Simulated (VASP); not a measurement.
# HfB2 in VASP: further runs, part 2 of 2

VASP 6.6.1.

### Step 4. Relaxation of the atoms, PBEsol

File INCAR:

```
PREC = Accurate ; ENCUT = 450
EDIFF = 1E-7 ; ISMEAR = -1
SIGMA = 0.05 ; LREAL = F
LASPH = T ; NELM = 120
ALGO = Normal ; ISIF = 2
LWAVE = F ; LCHARG = F
GGA = PS ; IBRION = 2
NSW = 60 ; EDIFFG = -0.01
GGA_COMPAT = F ; NELMIN = 4
```

File KPOINTS:

```
regular mesh
0
Gamma
  8 8 7
```

File POSCAR:

```
HfB2
1.0
    3.1400000000      0.0628000000      0.0000000000
   -1.5156136046      2.6879197679      0.0000000000
    0.0000000000      0.0000000000      3.4800000000
Hf B
1 2
Direct
    0.0000000000      0.0000000000      0.0000000000
    0.6666666667      0.3333333333      0.5000000000
    0.3333333333      0.6666666667      0.5000000000
```

Potentials or basis: VASP PAW PBE potentials, release 64 (Hf_pv, B).

Run with:

```
$ cat potpaw_PBE.64/Hf_pv/POTCAR potpaw_PBE.64/B/POTCAR > POTCAR
$ mpirun -np 1 vasp_std > vasp.out
```

OUTCAR:

```text
PREC = Accurate
   ENCUT = 450
   EDIFF = 1E-7
   ISMEAR = -1
   LREAL = F
   LASPH = T
   NELM = 120
   ISIF = 2
   GGA = PS
   IBRION = 2
   NSW = 60
   EDIFFG = -0.01
   NELMIN = 4

 ion  position               nearest neighbor table
   1  0.000  0.000  0.000-   2 2.49   3 2.49   2 2.49   3 2.49   3 2.51   3 2.51   2 2.51   2 2.51
                             2 2.54   2 2.54   3 2.54   3 2.54
   2  0.667  0.333  0.500-   3 1.78   3 1.81   3 1.84   1 2.49   1 2.49   1 2.51   1 2.51   1 2.54
                             1 2.54
   3  0.333  0.667  0.500-   2 1.78   2 1.81   2 1.84   1 2.49   1 2.49   1 2.51   1 2.51   1 2.54
                             1 2.54

  Warning from LATTYP: Monoclinic adjustment (A1->A3, A2->A1, A3->A2)!
  LATTYP: Found a simple monoclinic cell.
 ALAT       =     3.0857733678
 B/A-ratio  =     1.1277561847
 C/A-ratio  =     1.0177766034
 COS(beta)  =    -0.4736455830

  Lattice vectors:

 A1 = (  -1.5156136046,   2.6879197679,   0.0000000000)
 A2 = (   0.0000000000,   0.0000000000,   3.4800000000)
 A3 = (   3.1400000000,   0.0628000000,   0.0000000000)

Analysis of symmetry for initial positions (statically):
=====================================================================
 Subroutine PRICEL returns:
 Original cell was already a primitive cell.

 Routine SETGRP: Setting up the symmetry group for a
 simple monoclinic supercell.

 Subroutine GETGRP returns: Found  4 space group operations
 (whereof  4 operations were pure point group operations)
 out of a pool of  4 trial point group operations.

The static configuration has the point symmetry C_2h.

Analysis of symmetry for dynamics (positions and initial velocities):
=====================================================================
 Subroutine PRICEL returns:
 Original cell was already a primitive cell.

 Routine SETGRP: Setting up the symmetry group for a
 simple monoclinic supercell.

 Subroutine GETGRP returns: Found  4 space group operations
 (whereof  4 operations were pure point group operations)
[... 186 lines left out ...]
  energy  without entropy=      -27.8130309294  energy(sigma->0) =      -27.81409813

--------------------------------------- Ionic step        2  -------------------------------------------

 number of electron      16.0000002 magnetization

 Free energy of the ion-electron system (eV)
  ---------------------------------------------------
  ext. energy  EPLUGINS =         0.00000000
  ---------------------------------------------------
  free energy    TOTEN  =       -27.81526851 eV

  energy without entropy =      -27.81317526  energy(sigma->0) =      -27.81422188

 E-fermi :   7.6804     XC(G=0): -12.6826

 val. band max:        7.6448392377   @ k =   0.5000   0.3750   0.0000
 cond. band min:       7.7051091099   @ k =   0.1250   0.3750   0.0000
 fundamental gap:      0.0602698722
 Fermi energy:         7.6804225439

 k-point     1 :       0.0000    0.0000    0.0000
  band No.  band energies     occupation
      1     -23.0239      2.00000
      2     -22.5464      2.00000
      3     -22.4679      2.00000
      4      -6.1732      2.00000
      5       4.4123      2.00000
      6       4.5564      2.00000
      7       4.8025      2.00000
      8       4.8816      2.00000
      9      11.4181      0.00000
     10      11.6353      0.00000
     11      11.9969      0.00000
     12      12.0222      0.00000
[... 331 lines left out ...]
 k-point    24 :       0.2500    0.3750    0.0000
  band No.  band energies     occupation
      1     -23.1455      2.00000
      2     -22.9327      2.00000
      3     -22.8740      2.00000
      4      -1.2575      2.00000
      5      -0.9335      2.00000
      6       0.7611      2.00000
      7       4.2900      2.00000
      8       5.8352      2.00000
      9       8.1017      0.00044
     10       9.9563      0.00000
     11      11.6547      0.00000
     12      15.5659      0.00000

 [... further k-points ...]

------------------------ aborting loop because EDIFF is reached ----------------------------------------

  FORCE on cell =-STRESS in cart. coord.  units (eV):
  Direction    XX          YY          ZZ          XY          YZ          ZX
  --------------------------------------------------------------------------------------
  -------------------------------------------------------------------------------------
  Total       -0.5988166     -0.6249493     -1.0228935     -1.9921060      0.0000000      0.0000000
  in kB      -32.3004812    -33.7100947    -55.1754093   -107.4552421      0.0000000      0.0000000
  external PRESSURE =     -40.3953284 kB  Pullay stress =       0.0000000 kB

 VOLUME and BASIS-vectors are now :
 -----------------------------------------------------------------------------
  energy-cutoff  :      450.00
  volume of cell :       29.70
      direct lattice vectors                 reciprocal lattice vectors
     3.140000000  0.062800000  0.000000000     0.314919915  0.177571114  0.000000000
    -1.515613605  2.687919768  0.000000000    -0.007357724  0.367886179  0.000000000
     0.000000000  0.000000000  3.480000000     0.000000000  0.000000000  0.287356322

 POSITION                                       TOTAL-FORCE (eV/Angst)
 -----------------------------------------------------------------------------------
      1.62439      2.75072      0.00000         0.000000      0.000000      0.000000
      1.58585      0.93718      1.74000         0.006854     -0.003549      0.000000
      0.03853      1.81354      1.74000        -0.006854      0.003549      0.000000
 -----------------------------------------------------------------------------------
    total drift:                                0.000000     -0.000000     -0.000000

  FREE ENERGIE OF THE ION-ELECTRON SYSTEM (eV)
  ---------------------------------------------------
  free  energy   TOTEN  =       -27.8152685054 eV

  energy  without entropy=      -27.8131752555  energy(sigma->0) =      -27.81422188

 reached required accuracy - stopping structural energy minimisation
```

It took 64 s on 1 thread of Oxide Virtual Turin-like, shared host; peak memory 0.14 GiB.

Results:

- Free energy: -27.8153 eV
- Energy gained by relaxing: 0.0 meV/atom
- Ionic steps: 2
- Pressure after relaxing: -4.0 GPa
- Largest force after relaxing: 0.008 eV/Å
- Band gap on the k mesh: zero (bands 8 and 9 overlap by 0.45 eV)

Forces in eV/Å, atoms in the order of the input:
```
Hf   0.000  0.000  0.000
B    0.007 -0.004  0.000
B   -0.007  0.004  0.000
```

Stress tensor (GPa, compression positive):
```
 -3.23 -10.75   0.00
-10.75  -3.37   0.00
  0.00   0.00  -5.52
```

Step by step:
| step | energy change (eV) | largest force (eV/Å) | pressure (GPa) |
| --- | --- | --- | --- |
| 1 | 0.0000 | 0.0491 | -4.05 |
| 2 | -0.0001 | 0.0077 | -4.04 |

Final structure:
```
Hf B
1.0
     3.14000    0.06280    0.00000
    -1.51561    2.68792    0.00000
     0.00000    0.00000    3.48000
Hf B
1 2
Direct
  0.00000 0.00000 0.00000
  0.66583 0.33311 0.50000
  0.33417 0.66689 0.50000
```

Caveat: the PAW data sets were made with another functional, which shifts forces and pressure a little; spin-orbit coupling is left out, which moves the levels of the heavy elements.

### Step 5. The runs side by side

```tsv
task	level	cell	k mesh	cutoff (eV)	smearing	gap on the mesh (eV)	pressure (GPa)
single point	PBE	a = 3.140, b = 3.140, c = 3.480 Å, angles 90.0, 90.0, 120.0°, 3 atoms	10 × 10 × 8	500	gaussian 0.018 eV	none	1.0
single point	PBE	a = 3.140, b = 3.140, c = 3.480 Å, angles 90.0, 90.0, 120.0°, 3 atoms	10 × 10 × 8	500	gaussian 0.021 eV	none	1.0
relaxation of the atoms	PBEsol	atoms relaxed from a = 3.141, b = 3.086, c = 3.480 Å, angles 90.0, 90.0, 118.3°, 3 atoms	8 × 8 × 7	450	fermi-dirac 0.05 eV	none	-4.0
```

Alike in all rows: potentials or basis VASP PAW PBE potentials, release 64 (Hf_pv, B); no spin polarisation.

Caveats: spin-orbit coupling is left out, which moves the levels of the heavy elements; the PAW data sets were made with another functional, which shifts forces and pressure a little (at least some runs).

Absolute energies hang on the potentials; compare differences alone.

The gap in the log of VASP goes by the Fermi energy; the results here count the filled bands.